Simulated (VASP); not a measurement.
A run of VASP 6.6.1:

Contents of INCAR:

```
PREC     = Accurate       # precision mode
ENCUT    = 520            # plane-wave cutoff, eV
EDIFF    = 1E-6           # SCF threshold, eV
ISMEAR   = 0              # smearing method
SIGMA    = 0.05           # smearing width, eV
LREAL    = False          # projectors in reciprocal space
LASPH    = True           # aspherical terms in the spheres
NELM     = 100            # most SCF steps
ALGO     = Normal         # electronic algorithm
ISIF     = 2              # what is computed and relaxed
LWAVE    = False          # write WAVECAR
LCHARG   = True           # write CHGCAR
GGA      = PS             # functional
LELF     = True           # ELF
LVHAR    = True         
NBANDS   = 20             # bands
```

The input KPOINTS:

```
regular mesh
0
Gamma
  9 9 9
```

POSCAR

```
ScHO2
1.0
    1.6165890435      0.9333381194      4.5309241552
   -1.6165890435      0.9333381194      4.5309241552
    0.0000000000     -1.8666762389      4.5309241552
Sc H O
1 1 2
Direct
    0.0000000000      0.0000000000      0.0000000000
    0.4261836863      0.4917946823      0.5158099735
    0.5897010000      0.5897010000      0.5897010000
    0.4102990000      0.4102990000      0.4102990000
```

Potentials or basis: VASP PAW PBE potentials, release 64 (Sc_sv, H, O).

The run is started by

```sh
$ cat potpaw_PBE.64/Sc_sv/POTCAR potpaw_PBE.64/H/POTCAR potpaw_PBE.64/O/POTCAR > POTCAR
$ mpirun -np 1 vasp_std > vasp.out
```

Hardware: 1 thread of Intel(R) Xeon(R) 6975P-C (Granite Rapids), on a shared host.

How long does it take, and how much memory?

Run time: 3.7 min on 1 thread of Intel(R) Xeon(R) 6975P-C (Granite Rapids), with other jobs on the host, peak memory 0.42 GiB. Counts: scf iterations 15, k points 365.
